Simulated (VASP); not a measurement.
# HfB in VASP: further runs, part 2 of 2

VASP 6.6.1.

## (3) Single point, PBE (strain +0.025 along x and y, +0.025 along z)

INCAR

```
  PREC = Accurate
  ENCUT = 500
  EDIFF = 1E-6
  ISMEAR = 0
  SIGMA = 0.15
  LREAL = False
  LASPH = True
  NELM = 120
  ALGO = Normal
  ISIF = 2
  LWAVE = False
  LCHARG = False
  GGA = PE
  NBANDS = 14
  GGA_COMPAT = False
```

KPOINTS

```
Automatic mesh
0
Gamma
  18 18 18
```

POSCAR

```
HfB
1.0
    0.0000000000      2.3677500000      2.3677500000
    2.3677500000      0.0000000000      2.3677500000
    2.3677500000      2.3677500000      0.0000000000
Hf B
1 1
Direct
    0.5000000000      0.5000000000      0.5000000000
    0.0000000000      0.0000000000      0.0000000000
```

Potentials or basis: VASP PAW PBE potentials, release 64 (Hf_pv, B).

On the command line:

```sh
cat potpaw_PBE.64/Hf_pv/POTCAR potpaw_PBE.64/B/POTCAR > POTCAR
mpirun -np 1 vasp_std > vasp.out
```

OUTCAR:

```text
PREC = Accurate
   ENCUT = 500
   EDIFF = 1E-6
   ISMEAR = 0
   LREAL = False
   LASPH = True
   NELM = 120
   ISIF = 2
   GGA = PE

 ion  position               nearest neighbor table
   1  0.500  0.500  0.500-   2 2.37   2 2.37   2 2.37   2 2.37   2 2.37   2 2.37
   2  0.000  0.000  0.000-   1 2.37   1 2.37   1 2.37   1 2.37   1 2.37   1 2.37

  LATTYP: Found a face centered cubic cell.
 ALAT       =     4.7355000000

  Lattice vectors:

 A1 = (   0.0000000000,   2.3677500000,   2.3677500000)
 A2 = (   2.3677500000,   0.0000000000,   2.3677500000)
 A3 = (   2.3677500000,   2.3677500000,   0.0000000000)

Analysis of symmetry for initial positions (statically):
=====================================================================
 Subroutine PRICEL returns:
 Original cell was already a primitive cell.

 Routine SETGRP: Setting up the symmetry group for a
 face centered cubic supercell.

 Subroutine GETGRP returns: Found 48 space group operations
 (whereof 48 operations were pure point group operations)
 out of a pool of 48 trial point group operations.

The static configuration has the point symmetry O_h .

Analysis of symmetry for dynamics (positions and initial velocities):
=====================================================================
 Subroutine PRICEL returns:
 Original cell was already a primitive cell.

 Routine SETGRP: Setting up the symmetry group for a
 face centered cubic supercell.

 Subroutine GETGRP returns: Found 48 space group operations
 (whereof 48 operations were pure point group operations)
 out of a pool of 48 trial point group operations.

The dynamic configuration has the point symmetry O_h .

 Subroutine INISYM returns: Found 48 space group operations
 (whereof 48 operations are pure point group operations),
 and found     1 'primitive' translations

----------------------------------------------------------------------------------------

                                     Primitive cell

  volume of cell :      26.5483

  direct lattice vectors                    reciprocal lattice vectors
     0.000000000  2.367750000  2.367750000    -0.211170943  0.211170943  0.211170943
     2.367750000  0.000000000  2.367750000     0.211170943 -0.211170943  0.211170943
     2.367750000  2.367750000  0.000000000     0.211170943  0.211170943 -0.211170943

  length of vectors
     3.348504162  3.348504162  3.348504162     0.365758802  0.365758802  0.365758802

  position of ions in fractional coordinates (direct lattice)
     0.500000000  0.500000000  0.500000000
     0.000000000  0.000000000  0.000000000

  ion indices of the primitive-cell ions
   primitive index   ion index
                 1           1
                 2           2

----------------------------------------------------------------------------------------

 KPOINTS: Automatic mesh

Automatic generation of k-mesh.
 Grid dimensions read from file:
 generate k-points for:   18   18   18

 Generating k-lattice:

  Cartesian coordinates                     Fractional coordinates (reciprocal lattice)
    -0.011731719  0.011731719  0.011731719     0.055555556  0.000000000  0.000000000
     0.011731719 -0.011731719  0.011731719     0.000000000  0.055555556  0.000000000
     0.011731719  0.011731719 -0.011731719     0.000000000  0.000000000  0.055555556

[... 39 lines left out ...]
   number of dos      NEDOS =    301   number of ions     NIONS =      2
   total plane-waves  NPLWV =  13824
   dimension x,y,z NGX =    24 NGY =   24 NGZ =   24
   dimension x,y,z NGXF=    48 NGYF=   48 NGZF=   48
   ions per type =               1   1
   NGX,Y,Z   is equivalent  to a cutoff of  11.92, 11.92, 11.92 a.u.
   NGXF,Y,Z  is equivalent  to a cutoff of  23.83, 23.83, 23.83 a.u.
 SYSTEM =  unknown system
   PREC   = accura    normal or accurate (medium, high low for compatibility)
   ISTART =      0    job   : 0-new  1-cont  2-samecut
   ICHARG =      2    charge: 1-file 2-atom 10-const
   ISPIN  =      1    spin polarized calculation?
   LNONCOLLINEAR =      F non collinear calculations
   LSORBIT =      F    spin-orbit coupling
   LASPH  =      T    aspherical Exc in radial PAW
   ENCUT  =  500.0 eV  36.75 Ry    6.06 a.u.   6.11  6.11  6.11*2*pi/ulx,y,z
   NELM   =    120;   NELMIN=  2; NELMDL= -5     # of ELM steps
   EDIFF  = 0.1E-05   stopping-criterion for ELM
   LREAL  =      F    real-space projection
   EDIFFG = 0.1E-04   stopping-criterion for IOM
   NSW    =      0    number of steps for IOM
   IBRION =     -1    ionic relax: 0-MD 1-quasi-New 2-CG
   NFREE  =      0    steps in history (QN), initial steepest desc. (CG)
   ISIF   =      2    stress and relaxation
   ISYM   =      2    0-nonsym 1-usesym 2-fastsym
   POTIM  = 0.5000    time-step for ionic-motion
   TEBEG  =    0.0;   TEEND  =   0.0 temperature during run
   PSTRESS=    0.0 pullay stress
   NELECT =      13.0000    total number of electrons
   NUPDOWN=      -1.0000    fix difference up-down
   EMIN   =  10.00;   EMAX   =-10.00  energy-range for DOS
   EFERMI =   0.00;   METHOD = LEGACY
   ISMEAR =     0;   SIGMA  =   0.15  broadening in eV -4-tet -1-fermi 0-gaus
   EFERMI_NEDOS =   21; number of points for ismear=-14 and -15
   IALGO  =     38    algorithm
   IMIX   =      4    mixing-type and parameters
     AMIX     =   0.40;   BMIX     =  1.00
     AMIX_MAG =   1.60;   BMIX_MAG =  1.00
  volume/ion in A,a.u.               =      13.27        89.58
  Fermi-wavevector in a.u.,A,eV,Ry     =   1.290358  2.438422 22.654012  1.665023
  Thomas-Fermi vector in A             =   2.422194
   LORBIT       =      0    0 simple, 1 ext, 2 COOP (PROOUT), +10 PAW based schemes
   GGA     = PE    functional components
   LHFCALC =     F    Hartree Fock is set to
   AEXX    =    0.0000 exact exchange contribution
   IVDW    =     0    specifies the selected vdW correction
   LEPSILON=     F    determine dielectric tensor
   LRPA    =     F    only Hartree local field effects (RPA)
 non-spin polarized calculation
 Gauss-broadening in eV      SIGMA  =   0.15
  energy-cutoff  :      500.00
  volume of cell :       26.55
 maximum number of plane-waves:       692
   NGX = 13   NGY = 13   NGZ = 13

 number of electron      12.9999999 magnetization

 Free energy of the ion-electron system (eV)
  ---------------------------------------------------
  ext. energy  EPLUGINS =         0.00000000
  ---------------------------------------------------
  free energy    TOTEN  =       -17.40452088 eV

  energy without entropy =      -17.39212056  energy(sigma->0) =      -17.39832072

 E-fermi :   4.6723     XC(G=0): -11.9528

 val. band max:        4.6592410988   @ k =   0.3889   0.1667   0.0000
 cond. band min:       4.6727017722   @ k =  -0.3889   0.3333   0.0000
 fundamental gap:      0.0134606734
 Fermi energy:         4.6723106377

 k-point     1 :       0.0000    0.0000    0.0000
  band No.  band energies     occupation
      1     -24.0319      2.00000
      2     -24.0319      2.00000
      3     -24.0319      2.00000
      4      -4.6716      2.00000
      5       6.7824      0.00000
      6       6.7824      0.00000
      7       6.7824      0.00000
      8       8.4055      0.00000
      9       8.4055      0.00000
     10       8.4055      0.00000
     11       8.6052      0.00000
     12       8.6052      0.00000
     13      16.0480      0.00000
     14      16.5577      0.00000
[... 377 lines left out ...]
      1     -24.3027      2.00000
      2     -24.0807      2.00000
      3     -24.0537      2.00000
      4      -3.1942      2.00000
      5       3.7568      2.00000
      6       4.6276      1.32645
      7       4.7739      0.33806
      8       8.0420      0.00000
      9       8.7524      0.00000
     10       9.6731      0.00000
     11      12.9120      0.00000
     12      14.3182      0.00000
     13      17.3396      0.00000
     14      19.1435      0.00000

 [... further k-points ...]

------------------------ aborting loop because EDIFF is reached ----------------------------------------

  FORCE on cell =-STRESS in cart. coord.  units (eV):
  Direction    XX          YY          ZZ          XY          YZ          ZX
  --------------------------------------------------------------------------------------
  -------------------------------------------------------------------------------------
  Total        2.0148030      2.0148030      2.0148030     -0.0000000     -0.0000000     -0.0000000
  in kB      121.5921802    121.5921802    121.5921802     -0.0000000     -0.0000000     -0.0000000
  external PRESSURE =     121.5921802 kB  Pullay stress =       0.0000000 kB

 VOLUME and BASIS-vectors are now :
 -----------------------------------------------------------------------------
  energy-cutoff  :      500.00
  volume of cell :       26.55
      direct lattice vectors                 reciprocal lattice vectors
     0.000000000  2.367750000  2.367750000    -0.211170943  0.211170943  0.211170943
     2.367750000  0.000000000  2.367750000     0.211170943 -0.211170943  0.211170943
     2.367750000  2.367750000  0.000000000     0.211170943  0.211170943 -0.211170943

 POSITION                                       TOTAL-FORCE (eV/Angst)
 -----------------------------------------------------------------------------------
      2.36775      2.36775      2.36775         0.000000      0.000000      0.000000
      0.00000      0.00000      0.00000        -0.000000     -0.000000     -0.000000
 -----------------------------------------------------------------------------------
    total drift:                               -0.000000     -0.000000      0.000000

  FREE ENERGIE OF THE ION-ELECTRON SYSTEM (eV)
  ---------------------------------------------------
  free  energy   TOTEN  =       -17.4045208849 eV

  energy  without entropy=      -17.3921205586  energy(sigma->0) =      -17.39832072
```

OSZICAR:

```text
N       E                     dE             d eps       ncg     rms          rms(c)
DAV:   1     0.201639666406E+02    0.20164E+02   -0.68051E+03  5476   0.841E+02
DAV:   2    -0.181199975794E+02   -0.38284E+02   -0.36448E+02  6866   0.186E+02
DAV:   3    -0.190953686765E+02   -0.97537E+00   -0.96998E+00  6870   0.204E+01
DAV:   4    -0.190990531063E+02   -0.36844E-02   -0.36842E-02  6234   0.157E+00
DAV:   5    -0.190990744314E+02   -0.21325E-04   -0.21325E-04  6974   0.107E-01    0.591E+01
DAV:   6    -0.174593640018E+02    0.16397E+01   -0.27279E+00  6402   0.100E+01    0.376E+01
DAV:   7    -0.174287424019E+02    0.30622E-01   -0.68792E-01  7044   0.532E+00    0.105E+01
DAV:   8    -0.174045022024E+02    0.24240E-01   -0.75319E-02  6038   0.162E+00    0.129E+00
DAV:   9    -0.174045174961E+02   -0.15294E-04   -0.42364E-03  7194   0.466E-01    0.274E-01
DAV:  10    -0.174045211985E+02   -0.37025E-05   -0.81453E-05  6032   0.660E-02    0.466E-02
DAV:  11    -0.174045208849E+02    0.31365E-06   -0.30662E-06  7158   0.121E-02
   1 F= -.17404521E+02 E0= -.17398321E+02  d E =-.124003E-01
```

It took 33 s on 1 thread of Intel Xeon 8481C, shared host; peak memory 0.19 GiB.

What came out:

```yaml
Free_energy: -17.4045 eV
Pressure: 12.2 GPa
Band_gap_on_the_k_mesh: zero (an odd number of electrons rules out a gap without spin polarisation)
```

Levels at points of the mesh, in eV from the Fermi level:
```
           k point  band 5  band 6  band 7  band 8  band 9  band 10
(0.00, 0.00, 0.00)    2.11    2.11    2.11    3.73    3.73     3.73
(0.50, 0.00, 0.00)   -4.33   -1.25   -1.25    6.04    6.04     6.96
(0.50, 0.50, 0.00)   -1.13   -0.93    2.11    2.11    5.76     7.27
```

Caveat: the cell differs from its parent crystal (strain +0.025 along x and y, +0.025 along z); the cell stands under pressure; spin-orbit coupling is left out, which moves the levels of the heavy elements; an odd number of electrons without spin polarisation forces a metal; a magnetic or distorted state may lie lower.
